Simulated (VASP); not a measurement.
Here is a VASP 6.6.1 calculation.

Contents of INCAR:

```
SYSTEM = LaFeSi
PREC = Accurate
ENCUT = 600
EDIFF = 1E-6
ISMEAR = 0
SIGMA = 0.05
LREAL = .FALSE.
LASPH = .TRUE.
NELM = 60
ALGO = Fast
ISIF = 4
LWAVE = .FALSE.
LCHARG = .FALSE.
GGA = CA
IBRION = 2
NSW = 60
EDIFFG = -0.01
```

Contents of KPOINTS:

```
Automatic mesh
0
G
  10 10 6
  0 0 0
```

Contents of POSCAR:

```
LaFeSi
1.0
    3.9713833133      0.0000000000      0.0000000000
    0.0000000000      3.9713833133      0.0000000000
    0.0000000000      0.0000000000      6.7991990630
La Fe Si
2 2 2
Direct
    0.5000000000      0.0000000000      0.6821342292
    0.0000000000      0.5000000000      0.3178657708
    0.0000000000      0.0000000000      0.0000000000
    0.5000000000      0.5000000000      0.0000000000
    0.5000000000      0.0000000000      0.1589366571
    0.0000000000      0.5000000000      0.8410633429
```

Potentials or basis: VASP PAW LDA potentials, release 64 (La, Fe, Si).

Launch:

```sh
$ cat potpaw_LDA.64/La/POTCAR potpaw_LDA.64/Fe/POTCAR potpaw_LDA.64/Si/POTCAR > POTCAR
$ mpirun -np 1 vasp_std > vasp.out
```

(1) Predict the band gap on the k mesh.

Results:

(1) zero (bands 23 and 24 overlap by 0.79 eV).

Caveat: spin-orbit coupling is left out, which moves the levels of the heavy elements; the run has no spin polarisation.

Timing: the LDA cell relaxation behind this (6 atoms in its input) needed 67 min on one MPI rank of Intel Xeon 8259CL. The host was shared with other jobs, which can slow a run.
